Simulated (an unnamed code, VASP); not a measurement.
# Two plane-wave programs on Te2Mo

Contents of POSCAR:

```
Te2Mo
1.0
    3.6325883826      0.0000000000      0.0000000000
   -1.8162941913      3.1459138208      0.0000000000
    0.0000000000      0.0000000000     31.5341825584
Mo Te
1 2
Direct
    0.3333333333      0.6666666667      0.2854045759
    0.6666666667      0.3333333333      0.3413558521
    0.6666666667      0.3333333333      0.2294532997
```

File INCAR.step1:

```
PREC = Accurate
ENCUT = 520
EDIFF = 1E-5
ISMEAR = 0
SIGMA = 0.01
LREAL = False
LASPH = True
NELM = 60
ALGO = Normal
ISIF = 2
LWAVE = True
LCHARG = False
LDIPOL = True
IDIPOL = 3
DIPOL = 0.5 0.5 0.285
GGA = PE
NBANDS = 20
```

File INCAR.step2:

```
PREC = Accurate
ENCUT = 520
EDIFF = 1E-6
ISMEAR = 0
SIGMA = 0.01
LREAL = False
LASPH = True
NELM = 60
ALGO = Normal
ISIF = 2
LWAVE = False
LCHARG = False
LDIPOL = True
IDIPOL = 3
DIPOL = 0.5 0.5 0.285
GGA = PE
LHFCALC = True
HFSCREEN = 0.2079
PRECFOCK = Normal
ISTART = 1
NBANDS = 20
```

File KPOINTS:

```
Automatic mesh
0
Gamma
  6 6 1
```

Input for the unnamed code:

```yaml
crystal:
  lattice:
    - [3.6325883826, 0.0, 0.0]
    - [-1.8162941913, 3.1459138208, 0.0]
    - [0.0, 0.0, 31.5341825584]
  atoms:
    - { symbol: Mo, position: [0.3333333333, 0.6666666667, 0.2854045759] }
    - { symbol: Te, position: [0.6666666667, 0.3333333333, 0.3413558521] }
    - { symbol: Te, position: [0.6666666667, 0.3333333333, 0.2294532997] }
  periodic: [true, true, false]
kpoints:
  mp_grid: { grid: [6, 6, 1] }
  band_path:
    path: [[0.0, 0.0, 0.0], [0.5, 0.0, 0.0], [0.3333333333, 0.3333333333, 0.0]]
    npoints: 1
hamiltonian:
  xc: hse06
scf:
  occupations: { method: fixed }
  n_extra_bands: 4
output:
  forces: true
  stress: true
  eigenvalues: true
  write_density: true
  write_potential: true
  elf: true
  volumetric_format: npy
```

Change from the starting cell: hydrostatic strain +2.0%.

Alike in both runs: task single point; functional HSE06; k mesh 6 × 6 × 1; no spin polarisation.

```csv
,VASP,unnamed code
version,VASP 6.6.1,unnamed code
potentials or method,"VASP PAW PBE potentials, release 64 (Mo_sv, Te)","plane waves, PAW"
plane-wave cutoff (eV),520,420
occupations,"gaussian, width 0.01 eV",fixed
valence electrons in the cell,26,46
```

The unnamed code gave:

* gap on the k mesh at the Fermi level (eV): 1.27
* rms of the force components (eV/Å): 0.127

Q: What did VASP give for the same quantities?

A: gap on the k mesh at the Fermi level (eV): 1.27; rms of the force components (eV/Å): 0.136.

Atom by atom the forces differ by 0.009 eV/Å (rms over components). VASP's potentials hold 26 valence electrons a cell and the unnamed code's 46, so a difference there can come from the potentials and not from the codes. The unnamed code's warnings: stress exchange threshold loose, stress scf threshold loose.

Neither program's run includes spin-orbit coupling.

Time and hardware:

- unnamed code: 91 s of wall time on 1 NVIDIA H100 GPU, with 2 threads of an AMD EPYC 7R13 (Zen 3).

Each run was timed once on a host shared with other jobs, which can slow it. A time includes anything else that the run computed. The unnamed code was a development build. These times show the scale of the cost.
